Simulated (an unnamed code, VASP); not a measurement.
## CdHg3Se4 in VASP and in the unnamed code

Contents of INCAR:

```
SYSTEM = CdHg3Se4
PREC = Accurate
ENCUT = 600
EDIFF = 1E-6
ISMEAR = 0
SIGMA = 0.1
LREAL = .FALSE.
LASPH = .TRUE.
NELM = 80
ALGO = Fast
ISIF = 3
LWAVE = .FALSE.
LCHARG = .FALSE.
GGA = PE
IBRION = 2
NSW = 100
EDIFFG = -0.01
```

The input KPOINTS:

```
Automatic mesh
0
G
  8 8 4
  0 0 0
```

File POSCAR:

```
CdHg3Se4
1.0
    4.4198563000      0.0000000000      0.0000000000
    0.0000000000      4.4198563000      0.0000000000
    0.0000000000      0.0000000000     12.4648048000
Cd Hg Se
1 3 4
Direct
    0.5000000000      0.5000000000      0.5000000000
    0.0000000000      0.0000000000      0.7485850000
    0.5000000000      0.5000000000      0.0000000000
    0.0000000000      0.0000000000      0.2514150000
    0.5000000000      0.0000000000      0.8742890000
    0.0000000000      0.5000000000      0.1257110000
    0.5000000000      0.0000000000      0.3773530000
    0.0000000000      0.5000000000      0.6226470000
```

Input for the unnamed code:

```yaml
crystal:
  lattice:
    - [4.4198563, 0.0, 0.0]
    - [0.0, 4.4198563, 0.0]
    - [0.0, 0.0, 12.4648048]
  atoms:
    - { symbol: Cd, position: [0.5, 0.5, 0.5] }
    - { symbol: Hg, position: [0.0, 0.0, 0.748585] }
    - { symbol: Hg, position: [0.5, 0.5, 0.0] }
    - { symbol: Hg, position: [0.0, 0.0, 0.251415] }
    - { symbol: Se, position: [0.5, 0.0, 0.874289] }
    - { symbol: Se, position: [0.0, 0.5, 0.125711] }
    - { symbol: Se, position: [0.5, 0.0, 0.377353] }
    - { symbol: Se, position: [0.0, 0.5, 0.622647] }
basis:
  ecutwfc: 420
kpoints:
  mp_grid: { grid: [8, 8, 4] }
hamiltonian:
  xc: pbe
scf:
  occupations: { method: gaussian, width: 0.1 }
output:
  forces: true
  stress: true
  eigenvalues: true
relax:
  adjacent_minimum: "off"
  f_tol: 0.01
  max_steps: 80
  cell: { stress_tol: 0.05 }
```

Alike in both runs: task relaxation of cell and atoms; functional PBE; k mesh 8 × 8 × 4; occupations gaussian, width 0.1 eV; no spin polarisation.

```csv
,VASP,unnamed code
version,VASP 6.6.1,unnamed code
potentials or method,"VASP PAW PBE potentials, release 64 (Cd, Hg, Se)","scalar-relativistic, plane waves, PAW"
plane-wave cutoff (eV),600,420
valence electrons in the cell,72,144
```

```tsv
	VASP	unnamed code	unnamed code less VASP
gap on the k mesh at the Fermi level, each at its own relaxed structure (eV)	none	none	-
relaxed volume (Å³/atom)	30.62	30.44	-0.179
relaxed length of the cell vector where the two differ most in proportion (Å)	12.491	12.465	-0.0258
```

A gap of «none» marks a metal or a gap that the smearing closes. VASP's potentials hold 72 valence electrons a cell and the unnamed code's 144, so a difference there can come from the potentials and not from the codes.

Spin-orbit coupling is off throughout.

Run times:

- unnamed code: 34 s of wall time on 4 threads of an Intel Xeon Platinum 8488C (Sapphire Rapids), started by `dft run input.yaml --threads 4 --pin off --max-ram 8192MiB --backend cpu --events-out ev --progress --plain --runs-dir out`.

Each time is that of a single run on a host shared with other jobs, which can slow it. The unnamed code's time covers its whole relaxation, of 2 steps. The unnamed code was a development build.
